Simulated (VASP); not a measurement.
TiB: single point with PBE

Crystal: TiB.

```
Ti B
1.0
     0.00000    2.26548    2.26548
     2.26548    0.00000    2.26548
     2.26548    2.26548    0.00000
Ti B
1 1
Direct
  0.00000 0.00000 0.00000
  0.50000 0.50000 0.50000
```

The cell was generated, and may not be a known phase.

| Quantity | Value |
| --- | --- |
| Program | VASP 6.6.1 |
| Task | single point |
| Functional | PBE |
| Potentials or basis | VASP PAW PBE potentials, release 64 (Ti_sv, B) |
| Cutoff | 500 eV |
| k mesh | 22 × 22 × 22 |
| Occupations | gaussian, width 0.1 eV |
| Spin | no spin polarisation |

* Pressure: 0.0 GPa
* Band gap on the k mesh: zero (an odd number of electrons rules out a gap without spin polarisation)

Levels at points of the mesh, in eV from the Fermi level:
| k point | band 4 | band 5 | band 6 | band 7 | band 8 | band 9 | band 10 | band 11 | band 12 | band 13 |
| --- | --- | --- | --- | --- | --- | --- | --- | --- | --- | --- |
| (0.00, 0.00, 0.00) | -31.93 | -8.98 | 1.44 | 1.44 | 1.44 | 2.27 | 2.27 | 4.46 | 4.46 | 4.46 |
| (0.50, 0.00, 0.00) | -31.97 | -4.77 | -4.19 | -1.03 | -1.03 | 3.42 | 3.42 | 4.74 | 9.53 | 9.57 |
| (0.50, 0.50, 0.00) | -32.04 | -5.83 | -1.93 | -0.62 | 2.12 | 2.12 | 3.14 | 3.91 | 3.91 | 6.64 |

Wall time 62 s on 1 thread of Intel Xeon 8481C (shared host), peak memory 0.23 GiB.

Caveat: an odd number of electrons without spin polarisation forces a metal; a magnetic or distorted state may lie lower.
